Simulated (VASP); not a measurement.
Set up this calculation in VASP 6.6.1, as the native input.

```yaml
Task: single point
Functional: PBEsol
Potentials_or_basis: VASP PAW PBE potentials, release 64 (Hf_pv, N)
Cutoff: 520 eV
k_mesh: 8 × 8 × 14
Occupations: gaussian, width 0.15 eV
Spin: no spin polarisation
Dipole_correction: no
Further_INCAR_settings: ALGO = Normal; EDIFF = 1e-06; NBANDS = 34
```

The structure of Hf2N lies in POSCAR:

```
Hf2N
1.0
    5.3652393017      0.0000000000      0.0000000000
    0.0000000000      5.3652393017      0.0000000000
    0.0000000000      0.0000000000      3.0179471072
Hf N
4 2
Direct
    0.2954631013      0.2954631013      0.0000000000
    0.7045368987      0.7045368987      0.0000000000
    0.7954631013      0.2045368987      0.5000000000
    0.2045368987      0.7954631013      0.5000000000
    0.0000000000      0.0000000000      0.0000000000
    0.5000000000      0.5000000000      0.5000000000
```

The input as run:

INCAR

```
  ALGO = Normal
  EDIFF = 1E-6
  ENCUT = 520
  GGA = PS
  ISIF = 2
  ISMEAR = 0
  LASPH = T
  LCHARG = F
  LREAL = F
  LWAVE = F
  NBANDS = 34
  NELM = 80
  PREC = Accurate
  SIGMA = 0.15
```

KPOINTS

```
k-points
0
Gamma
  8 8 14
```

Potentials or basis: VASP PAW PBE potentials, release 64 (Hf_pv, N).

The run is started by

```bash
$ cat potpaw_PBE.64/Hf_pv/POTCAR potpaw_PBE.64/N/POTCAR > POTCAR
$ mpirun -np 1 vasp_std > vasp.out
```

It gave:

* Pressure: 9.7 GPa
* Largest force: 0.089 eV/Å
* Band gap on the k mesh: zero (bands 25 and 26 overlap by 2.58 eV)

Caveat: the stress differs along the axes, from 0 to 29 GPa; the PAW data sets were made with another functional, which shifts forces and pressure a little; spin-orbit coupling is left out, which moves the levels of the heavy elements.

Wall time 110 s on 1 thread of Intel(R) Xeon(R) 6975P-C (Granite Rapids) (shared host), peak memory 0.39 GiB.
